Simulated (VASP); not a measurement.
# WS2 in VASP: notebook

Runs on WS2. Level: PBE. Tasks: single point.

Program: VASP 6.6.1. These are calculated values, not measurements. Logs are shortened: lines on timing, memory, paths and dates and some standing lists are left out, and cuts for length are marked.

### Step 1. The cell of the first run

It takes space group Cmcm (No. 63, orthorhombic). The conventional cell has a = 3.124 Å, b = 5.549 Å, c = 14.946 Å, α = 90.00°, β = 90.00°, γ = 90.00°. W (site symmetry m2m) has 6 S at 2.41 to 2.43 Å and 6 W at 3.12 to 3.18 Å within 3.2 Å. Within 3.2 Å of S (site symmetry m) lie 3 W at 2.41 to 2.43 Å and 7 S at 3.12 to 3.18 Å.

### Step 2. Single point, PBE (uniaxial strain along a: -2.0 %)

Input file INCAR:

```
SYSTEM = WS2
PREC     = Accurate       ! precision mode
ENCUT    = 520            ! plane-wave cutoff, eV
EDIFF    = 1E-6           ! SCF threshold, eV
ISMEAR   = 0              ! smearing method
SIGMA    = 0.02           ! smearing width, eV
LREAL    = .False.        ! projectors in reciprocal space
LASPH    = .True.         ! aspherical terms in the spheres
NELM     = 100            ! most SCF steps
ALGO     = Normal         ! electronic algorithm
ISIF     = 2              ! what is computed and relaxed
LWAVE    = .False.        ! write WAVECAR
LCHARG   = .False.        ! write CHGCAR
GGA      = PE             ! functional
NBANDS   = 35             ! bands
```

Input file KPOINTS:

```
Automatic mesh
0
Gamma
  12 12 2
  0 0 0
```

Input file POSCAR:

```
WS2
1.0
    3.1240196532      0.0000000000      0.0000000000
   -1.5620098266      2.7744977382      0.0000000000
    0.0000000000      0.0000000000     14.9456424110
W S
2 4
Direct
    0.3333333333      0.6666666667      0.2500000000
    0.6666666667      0.3333333333      0.7500000000
    0.3333333333      0.6666666667      0.6443541580
    0.6666666667      0.3333333333      0.1443541580
    0.3333333333      0.6666666667      0.8556458420
    0.6666666667      0.3333333333      0.3556458420
```

Potentials or basis: VASP PAW PBE potentials, release 64 (W_sv, S).

Run with:

```bash
$ cat potpaw_PBE.64/W_sv/POTCAR potpaw_PBE.64/S/POTCAR > POTCAR
$ mpirun -np 1 vasp_std > vasp.out
```

OUTCAR:

```text
SYSTEM = WS2
   PREC = Accurate
   ENCUT = 520
   EDIFF = 1E-6
   ISMEAR = 0
   LREAL = .False.
   LASPH = .True.
   NELM = 100
   ISIF = 2
   GGA = PE

 ion  position               nearest neighbor table
   1  0.333  0.667  0.250-   4 2.41   6 2.41   4 2.41   6 2.41   4 2.43   6 2.43
   2  0.667  0.333  0.750-   3 2.41   5 2.41   3 2.41   5 2.41   3 2.43   5 2.43
   3  0.333  0.667  0.644-   2 2.41   2 2.41   2 2.43
   4  0.667  0.333  0.144-   1 2.41   1 2.41   1 2.43
   5  0.333  0.667  0.856-   2 2.41   2 2.41   2 2.43
   6  0.667  0.333  0.356-   1 2.41   1 2.41   1 2.43

  LATTYP: Found a base centered orthorhombic cell.
 ALAT       =     3.1240196532
 B/A-ratio  =     1.7762357771
 C/A-ratio  =     4.7841063982

  Lattice vectors:

 A1 = (   1.5620098266,  -2.7744977382,   0.0000000000)
 A2 = (   1.5620098266,   2.7744977382,   0.0000000000)
 A3 = (   0.0000000000,   0.0000000000,  14.9456424110)

Analysis of symmetry for initial positions (statically):
=====================================================================
 Subroutine PRICEL returns:
 Original cell was already a primitive cell.

 Routine SETGRP: Setting up the symmetry group for a
 base centered orthorhombic supercell.

 Subroutine GETGRP returns: Found  8 space group operations
 (whereof  4 operations were pure point group operations)
 out of a pool of  8 trial point group operations.

The static configuration has the point symmetry C_2h.
 The point group associated with its full space group is D_2h.

Analysis of symmetry for dynamics (positions and initial velocities):
=====================================================================
 Subroutine PRICEL returns:
 Original cell was already a primitive cell.

 Routine SETGRP: Setting up the symmetry group for a
 base centered orthorhombic supercell.

 Subroutine GETGRP returns: Found  8 space group operations
 (whereof  4 operations were pure point group operations)
 out of a pool of  8 trial point group operations.

The dynamic configuration has the point symmetry C_2h.
 The point group associated with its full space group is D_2h.

 Subroutine INISYM returns: Found  8 space group operations
 (whereof  4 operations are pure point group operations),
 and found     1 'primitive' translations

----------------------------------------------------------------------------------------

                                     Primitive cell

  volume of cell :     129.5426

  direct lattice vectors                    reciprocal lattice vectors
     3.124019653  0.000000000  0.000000000     0.320100419  0.180212798  0.000000000
    -1.562009827  2.774497738  0.000000000     0.000000000  0.360425596  0.000000000
     0.000000000  0.000000000 14.945642411     0.000000000  0.000000000  0.066909135

  length of vectors
     3.124019653  3.183977449 14.945642411     0.367343070  0.360425596  0.066909135

  position of ions in fractional coordinates (direct lattice)
     0.333333333  0.666666667  0.250000000
     0.666666667  0.333333333  0.750000000
     0.333333333  0.666666667  0.644354158
     0.666666667  0.333333333  0.144354158
     0.333333333  0.666666667  0.855645842
     0.666666667  0.333333333  0.355645842

  ion indices of the primitive-cell ions
   primitive index   ion index
                 1           1
                 2           2
                 3           3
                 4           4
                 5           5
                 6           6

----------------------------------------------------------------------------------------

 KPOINTS: Automatic mesh

Automatic generation of k-mesh.
 Grid dimensions read from file:
 generate k-points for:   12   12    2

 Generating k-lattice:

  Cartesian coordinates                     Fractional coordinates (reciprocal lattice)
     0.026675035  0.015017733  0.000000000     0.083333333  0.000000000  0.000000000
     0.000000000  0.030035466  0.000000000     0.000000000  0.083333333  0.000000000
     0.000000000  0.000000000  0.033454567     0.000000000  0.000000000  0.500000000

  Length of vectors
     0.030611922  0.030035466  0.033454567

  Shift w.r.t. Gamma in fractional coordinates (k-lattice)
     0.000000000  0.000000000  0.000000000

 Subroutine IBZKPT returns following result:
 ===========================================

 Found     86 irreducible k-points:

 Following reciprocal coordinates:
            Coordinates               Weight
  0.000000  0.000000  0.000000      1.000000
  0.083333  0.000000  0.000000      4.000000
  0.166667  0.000000  0.000000      4.000000
  0.250000  0.000000  0.000000      4.000000
  0.333333  0.000000  0.000000      4.000000
  0.416667  0.000000  0.000000      4.000000
[... 16 lines left out ...]
  0.333333  0.166667  0.000000      4.000000
  0.416667  0.166667  0.000000      4.000000
 [... further k-points ...]
   k-points           NKPTS =     86   k-points in BZ     NKDIM =     86   number of bands    NBANDS=     35
[... 28 lines left out ...]
   NELECT =      52.0000    total number of electrons
   NUPDOWN=      -1.0000    fix difference up-down
   EMIN   =  10.00;   EMAX   =-10.00  energy-range for DOS
   EFERMI =   0.00;   METHOD = LEGACY
   ISMEAR =     0;   SIGMA  =   0.02  broadening in eV -4-tet -1-fermi 0-gaus
   EFERMI_NEDOS =   21; number of points for ismear=-14 and -15
   IALGO  =     38    algorithm
   IMIX   =      4    mixing-type and parameters
     AMIX     =   0.40;   BMIX     =  1.00
     AMIX_MAG =   1.60;   BMIX_MAG =  1.00
  volume/ion in A,a.u.               =      21.59       145.70
  Fermi-wavevector in a.u.,A,eV,Ry     =   1.207642  2.282113 19.842741  1.458400
  Thomas-Fermi vector in A             =   2.343274
   LORBIT       =      0    0 simple, 1 ext, 2 COOP (PROOUT), +10 PAW based schemes
   GGA     = PE    functional components
   LHFCALC =     F    Hartree Fock is set to
   AEXX    =    0.0000 exact exchange contribution
   IVDW    =     0    specifies the selected vdW correction
   LEPSILON=     F    determine dielectric tensor
   LRPA    =     F    only Hartree local field effects (RPA)
 non-spin polarized calculation
 Gauss-broadening in eV      SIGMA  =   0.02
  energy-cutoff  :      520.00
  volume of cell :      129.54
 maximum number of plane-waves:      3528
   NGX = 11   NGY = 11   NGZ = 55

 number of electron      51.9999994 magnetization

 Free energy of the ion-electron system (eV)
  ---------------------------------------------------
  ext. energy  EPLUGINS =         0.00000000
  ---------------------------------------------------
  free energy    TOTEN  =       -47.33010628 eV

  energy without entropy =      -47.33010628  energy(sigma->0) =      -47.33010628

 E-fermi :   4.8625     XC(G=0):  -9.5328

 val. band max:        4.6898085249   @ k =   0.0000   0.0000   0.0000
 cond. band min:       6.4488705072   @ k =  -0.3333   0.1667   0.0000
 fundamental gap:      1.7590619823
 Fermi energy:         4.8624615428

 k-point     1 :       0.0000    0.0000    0.0000
  band No.  band energies     occupation
      1     -69.3969      2.00000
      2     -69.3969      2.00000
      3     -33.6441      2.00000
      4     -33.6441      2.00000
      5     -33.4955      2.00000
      6     -33.4955      2.00000
[... 27 lines left out ...]
     34       7.7864      0.00000
     35       9.7568      0.00000

 k-point     2 :       0.0833    0.0000    0.0000
  band No.  band energies     occupation
      1     -69.3956      2.00000
      2     -69.3956      2.00000
      3     -33.6396      2.00000
      4     -33.6396      2.00000
      5     -33.5064      2.00000
      6     -33.5064      2.00000
[... 27 lines left out ...]
     34       7.7306      0.00000
     35      10.2315      0.00000

 k-point     3 :       0.1667    0.0000    0.0000
  band No.  band energies     occupation
      1     -69.3921      2.00000
      2     -69.3921      2.00000
      3     -33.6274      2.00000
      4     -33.6274      2.00000
      5     -33.5572      2.00000
      6     -33.5572      2.00000
[... 27 lines left out ...]
     34       8.2172      0.00000
     35      10.9633      0.00000
[... 723 lines left out ...]
 k-point    23 :       0.3333    0.1667    0.0000
  band No.  band energies     occupation
      1     -69.3784      2.00000
      2     -69.3784      2.00000
      3     -33.7741      2.00000
      4     -33.7741      2.00000
      5     -33.6105      2.00000
      6     -33.6105      2.00000
[... 27 lines left out ...]
     34       9.5734      0.00000
     35      10.9103      0.00000

 k-point    24 :       0.4167    0.1667    0.0000
  band No.  band energies     occupation
      1     -69.3770      2.00000
      2     -69.3770      2.00000
      3     -33.7925      2.00000
      4     -33.7925      2.00000
      5     -33.6227      2.00000
      6     -33.6227      2.00000
[... 27 lines left out ...]
     34       9.5430      0.00000
     35      10.3413      0.00000

 [... further k-points ...]
[... 5 lines left out ...]
  --------------------------------------------------------------------------------------
  -------------------------------------------------------------------------------------
  Total        3.3289822     -0.2131327      0.0566606      0.0000000     -0.0000000      0.0000000
  in kB       41.1726988     -2.6360148      0.7007760      0.0000000     -0.0000000      0.0000000
  external PRESSURE =      13.0791533 kB  Pullay stress =       0.0000000 kB

 VOLUME and BASIS-vectors are now :
 -----------------------------------------------------------------------------
  energy-cutoff  :      520.00
  volume of cell :      129.54
      direct lattice vectors                 reciprocal lattice vectors
     3.124019653  0.000000000  0.000000000     0.320100419  0.180212798  0.000000000
    -1.562009827  2.774497738  0.000000000     0.000000000  0.360425596  0.000000000
     0.000000000  0.000000000 14.945642411     0.000000000  0.000000000  0.066909135

 POSITION                                       TOTAL-FORCE (eV/Angst)
 -----------------------------------------------------------------------------------
     -0.00000      1.84967      3.73641         0.000000      0.160785     -0.000000
      1.56201      0.92483     11.20923         0.000000     -0.160785      0.000000
     -0.00000      1.84967      9.63029         0.000000      0.080458     -0.016944
      1.56201      0.92483      2.15747        -0.000000     -0.080458     -0.016944
     -0.00000      1.84967     12.78818         0.000000      0.080458      0.016944
      1.56201      0.92483      5.31536        -0.000000     -0.080458      0.016944
 -----------------------------------------------------------------------------------
    total drift:                                0.000000     -0.000000      0.000000

  FREE ENERGIE OF THE ION-ELECTRON SYSTEM (eV)
  ---------------------------------------------------
  free  energy   TOTEN  =       -47.3301062843 eV

  energy  without entropy=      -47.3301062843  energy(sigma->0) =      -47.33010628
```

It took 5.7 min on 1 thread of Intel Xeon 8259CL, shared host; peak memory 0.45 GiB.

What came out:

- Free energy: -47.3301 eV
- Pressure: 1.3 GPa
- Largest force: 0.161 eV/Å
- Band gap on the k mesh: 1.76 eV (least direct gap 1.90 eV)

Forces in eV/Å, atoms in the order of the input:
```
W    0.000  0.161  0.000
W    0.000 -0.161  0.000
S    0.000  0.080 -0.017
S    0.000 -0.080 -0.017
S    0.000  0.080  0.017
S    0.000 -0.080  0.017
```

Levels at points of the mesh, in eV from the valence-band top:
| k point | band 22 | band 23 | band 24 | band 25 | band 26 | band 27 | band 28 | band 29 | band 30 | band 31 |
| --- | --- | --- | --- | --- | --- | --- | --- | --- | --- | --- |
| (0.00, 0.00, 0.00) | -1.67 | -1.57 | -1.57 | -0.41 | 0.00 | 2.73 | 2.73 | 2.86 | 2.87 | 2.97 |
| (0.50, 0.00, 0.00) | -2.25 | -1.38 | -1.37 | -1.00 | -0.99 | 2.84 | 2.84 | 3.28 | 3.36 | 3.83 |
| (0.00, 0.50, 0.00) | -2.33 | -1.13 | -1.11 | -1.10 | -1.09 | 2.85 | 2.85 | 3.23 | 3.28 | 3.90 |
| (0.00, 0.00, 0.50) | -1.68 | -1.57 | -1.57 | -0.18 | -0.18 | 2.73 | 2.73 | 2.86 | 2.86 | 2.97 |
| (0.50, 0.00, 0.50) | -2.26 | -1.37 | -1.37 | -0.99 | -0.99 | 2.84 | 2.84 | 3.32 | 3.32 | 3.94 |
| (0.00, 0.50, 0.50) | -2.34 | -1.12 | -1.12 | -1.10 | -1.10 | 2.85 | 2.85 | 3.26 | 3.26 | 4.01 |

Caveat: the cell differs from its parent crystal (uniaxial strain along a: -2.0 %); spin-orbit coupling is left out, which moves the levels of the heavy elements; this functional lacks dispersion, which binds layers or chains, so the pressure and a relaxed spacing across them are unreliable. A k mesh can miss the band edges.

### Step 3. Single point, PBE (uniaxial strain along a: +2.0 %)

Input file INCAR:

```
PREC = Accurate
ENCUT = 520
EDIFF = 1E-6
ISMEAR = 0
SIGMA = 0.02
LREAL = False
LASPH = True
NELM = 100
ALGO = Normal
ISIF = 2
LWAVE = False
LCHARG = False
GGA = PE
NBANDS = 35
```

Input file KPOINTS:

```
regular mesh
0
Gamma
  12 12 2
```

Changes to POSCAR since step 2:

```diff
@@ -2,5 +2,5 @@
 1.0
-    3.1240196532      0.0000000000      0.0000000000
-   -1.5620098266      2.7744977382      0.0000000000
-    0.0000000000      0.0000000000     14.9456424110
+    3.2515306594      0.0000000000      0.0000000000
+   -1.6257653297      2.7468907956      0.0000000000
+    0.0000000000      0.0000000000     14.7969295512
 W S
```

Potentials or basis: VASP PAW PBE potentials, release 64 (W_sv, S).

Run with:

```bash
$ cat potpaw_PBE.64/W_sv/POTCAR potpaw_PBE.64/S/POTCAR > POTCAR
$ mpirun -np 1 vasp_std > vasp.out
```

It took 5.6 min on 1 thread of Intel Xeon 8259CL, shared host; peak memory 0.45 GiB.

It converged, with:

```yaml
Free_energy: -47.3341 eV
Pressure: -1.2 GPa
Largest_force: 0.165 eV/Å
Band_gap_on_the_k_mesh: 1.45 eV (least direct gap 1.70 eV)
```

Forces on the atoms (eV/Å):
```
W    0.000 -0.165  0.000
W    0.000  0.165  0.000
S    0.000 -0.082  0.005
S    0.000  0.082  0.005
S    0.000 -0.082 -0.005
S    0.000  0.082 -0.005
```

Stress tensor (GPa, compression positive):
```
-3.60  0.00  0.00
 0.00  0.19  0.00
 0.00  0.00 -0.10
```

Levels at points of the mesh, in eV from the valence-band top:
```tsv
k point	band 22	band 23	band 24	band 25	band 26	band 27	band 28	band 29	band 30	band 31
(0.00, 0.00, 0.00)	-1.97	-1.87	-1.85	-0.41	0.00	2.45	2.45	2.63	2.64	2.67
(0.50, 0.00, 0.00)	-2.33	-1.52	-1.51	-1.19	-1.17	2.43	2.43	2.94	2.98	3.66
(0.00, 0.50, 0.00)	-2.27	-1.75	-1.74	-1.10	-1.08	2.51	2.51	2.94	3.00	3.61
(0.00, 0.00, 0.50)	-1.97	-1.87	-1.87	-0.17	-0.17	2.45	2.45	2.63	2.63	2.67
(0.50, 0.00, 0.50)	-2.34	-1.51	-1.51	-1.18	-1.18	2.43	2.43	2.96	2.96	3.77
(0.00, 0.50, 0.50)	-2.28	-1.74	-1.74	-1.09	-1.09	2.51	2.51	2.97	2.97	3.72
```

Caveat: the cell differs from its parent crystal (uniaxial strain along a: +2.0 %); spin-orbit coupling is left out, which moves the levels of the heavy elements; this functional lacks dispersion, which binds layers or chains, so the pressure and a relaxed spacing across them are unreliable.

### Step 4. Single point, PBE (uniaxial strain along a: -4.0 %, then relaxed in part)

Input file INCAR:

```
SYSTEM = WS2
PREC = Accurate ; ENCUT = 520
EDIFF = 1E-6 ; ISMEAR = 0
SIGMA = 0.02 ; LREAL = .FALSE.
LASPH = .TRUE. ; NELM = 60
ALGO = Normal ; ISIF = 2
LWAVE = .FALSE. ; LCHARG = .FALSE.
GGA = PE ; NBANDS = 35
```

Input file KPOINTS:

```
regular mesh
0
G
  12 12 2
  0 0 0
```

Input file POSCAR:

```
WS2
1.0
    3.0602638552      0.0013433496      0.0000000000
   -1.5289079603      2.7831731275      0.0000000000
    0.0000000000      0.0000000000     15.0235675846
W S
2 4
Direct
    0.3349100699      0.6699401835      0.2500000000
    0.6650899301      0.3300598165      0.7500000000
    0.3343223215      0.6687379007      0.6442489774
    0.6656776785      0.3312620993      0.1442489774
    0.3343223215      0.6687379007      0.8557510226
    0.6656776785      0.3312620993      0.3557510226
```

Run with:

```bash
$ cat potpaw_PBE.64/W_sv/POTCAR potpaw_PBE.64/S/POTCAR > POTCAR
$ mpirun -np 1 vasp_std > vasp.out
```

Run time: 4.3 min. Hardware: 1 thread of AMD EPYC 9R45 (Zen 5), shared host; peak memory 0.58 GiB.

It converged, with:

- Free energy: -47.2264 eV
- Pressure: 2.9 GPa
- Largest force: 0.004 eV/Å
- Band gap on the k mesh: 1.72 eV (least direct gap 2.02 eV)

Forces on the atoms (eV/Å):
```
W    0.000  0.000  0.000
W    0.000  0.000  0.000
S    0.000  0.000 -0.004
S    0.000  0.000 -0.004
S    0.000  0.000  0.004
S    0.000  0.000  0.004
```

Stress tensor (GPa, compression positive):
```
 8.69 -0.07  0.00
-0.07 -0.07  0.00
 0.00  0.00 -0.03
```

Levels at points of the mesh, in eV from the valence-band top:
| k point | band 23 | band 24 | band 25 | band 26 | band 27 | band 28 | band 29 | band 30 |
| --- | --- | --- | --- | --- | --- | --- | --- | --- |
| (0.00, 0.00, 0.00) | -1.30 | -1.30 | -0.49 | -0.08 | 2.77 | 2.79 | 2.81 | 2.81 |
| (0.50, 0.00, 0.00) | -1.35 | -1.34 | -0.93 | -0.92 | 2.91 | 2.91 | 3.44 | 3.54 |
| (0.00, 0.50, 0.00) | -1.20 | -1.19 | -0.82 | -0.81 | 3.00 | 3.00 | 3.33 | 3.38 |
| (0.50, 0.50, 0.00) | -1.36 | -1.35 | -0.93 | -0.92 | 2.92 | 2.92 | 3.44 | 3.54 |
| (0.00, 0.00, 0.50) | -1.30 | -1.30 | -0.26 | -0.26 | 2.78 | 2.78 | 2.81 | 2.81 |
| (0.50, 0.00, 0.50) | -1.34 | -1.34 | -0.93 | -0.93 | 2.91 | 2.91 | 3.49 | 3.49 |
| (0.00, 0.50, 0.50) | -1.20 | -1.20 | -0.81 | -0.81 | 3.00 | 3.00 | 3.36 | 3.36 |
| (0.50, 0.50, 0.50) | -1.35 | -1.35 | -0.92 | -0.92 | 2.92 | 2.92 | 3.49 | 3.49 |

Caveat: the cell differs from its parent crystal (uniaxial strain along a: -4.0 %, then relaxed in part); the stress differs along the axes, from -0 to 9 GPa; spin-orbit coupling is left out, which moves the levels of the heavy elements; this functional lacks dispersion, which binds layers or chains, so the pressure and a relaxed spacing across them are unreliable. A k mesh can miss the band edges.

### Step 5. Overview

| cell | gap on the mesh (eV) | pressure (GPa) | largest force (eV/Å) |
| --- | --- | --- | --- |
| a = 3.124, b = 3.184, c = 14.946 Å, angles 90.0, 90.0, 119.4°, 6 atoms, atomic positions A | 1.76 | 1.3 | 0.16 |
| a = 3.252, b = 3.192, c = 14.797 Å, angles 90.0, 90.0, 120.6°, 6 atoms, atomic positions A | 1.45 | -1.2 | 0.16 |
| a = 3.060, b = 3.175, c = 15.024 Å, angles 90.0, 90.0, 118.8°, 6 atoms, atomic positions B | 1.72 | 2.9 | - |

Alike in all rows: task single point; level PBE; potentials or basis VASP PAW PBE potentials, release 64 (W_sv, S); no spin polarisation; k mesh 12 × 12 × 2; cutoff (eV) 520; smearing gaussian 0.02 eV.

Caveats: spin-orbit coupling is left out, which moves the levels of the heavy elements; this functional lacks dispersion, which binds layers or chains, so the pressure and a relaxed spacing across them are unreliable; the stress differs along the axes, from -0 to 9 GPa (at least some runs).

Absolute energies hang on the potentials; compare differences alone.
